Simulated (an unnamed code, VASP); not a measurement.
## Two plane-wave programs on As

Contents of INCAR:

```
SYSTEM = As
ALGO = Normal
EDIFF = 1E-6
EDIFFG = -0.01
ENCUT = 600
GGA = PE
IBRION = 2
ISIF = 3
ISMEAR = -1
LASPH = .TRUE.
LCHARG = .FALSE.
LREAL = .FALSE.
LWAVE = .FALSE.
NELM = 100
NSW = 80
PREC = Accurate
SIGMA = 0.1
```

Contents of KPOINTS:

```
k-points
0
G
  8 8 11
  0 0 0
```

File POSCAR:

```
As
1.0
    4.6939060714      0.0000000000      0.0000000000
   -2.3469530357      4.0650419008      0.0000000000
    0.0000000000      0.0000000000      2.8773644218
As
3
Direct
    0.0000000000      0.0000000000      0.0000000000
    0.3333333333      0.6666666667      0.5000000000
    0.6666666667      0.3333333333      0.5000000000
```

Input for the unnamed code:

```yaml
crystal:
  lattice:
    - [4.6939060714, 0.0, 0.0]
    - [-2.3469530357, 4.0650419008, 0.0]
    - [0.0, 0.0, 2.8773644218]
  atoms:
    - { symbol: As, position: [0.0, 0.0, 0.0] }
    - { symbol: As, position: [0.3333333333, 0.6666666667, 0.5] }
    - { symbol: As, position: [0.6666666667, 0.3333333333, 0.5] }
hamiltonian:
  xc: pbe
  pseudopotentials:
    kind: paw
    paw:
      As: "pseudopotentials/As.paw"
basis:
  ecutwfc: 420
  fft_grid_basis: typed
kpoints:
  mp_grid: { grid: [8, 8, 11], shift: [0, 0, 0] }
magnetization:
  spin_polarized: false
scf:
  occupations: { method: fermi_dirac, width: 0.1 }
relax:
  max_steps: 60
  f_tol: 0.01
  cell: {}
```

Alike in both runs: task relaxation of cell and atoms; functional PBE; k mesh 8 × 8 × 11; occupations fermi-dirac, width 0.1 eV; no spin polarisation.

|  | VASP | unnamed code |
| --- | --- | --- |
| version | VASP 6.6.1 | unnamed code |
| potentials or method | VASP PAW PBE potentials, release 64 (As) | plane waves (420 eV) with PAW, scalar-relativistic |
| plane-wave cutoff (eV) | 600 | 420 |
| valence electrons in the cell | 15 | 45 |

The unnamed code gave:

| Item | Value |
| --- | --- |
| relaxed volume (Å³/atom) | 19.21 |
| relaxed length of the cell vector where the two differ most in proportion (Å) | 2.828 |

Task: Which values does VASP return?

Result: Relaxed volume (Å³/atom): 19.22; relaxed length of the cell vector where the two differ most in proportion (Å): 2.829.

VASP's potentials hold 15 valence electrons a cell and the unnamed code's 45, so a difference there can come from the potentials and not from the codes.
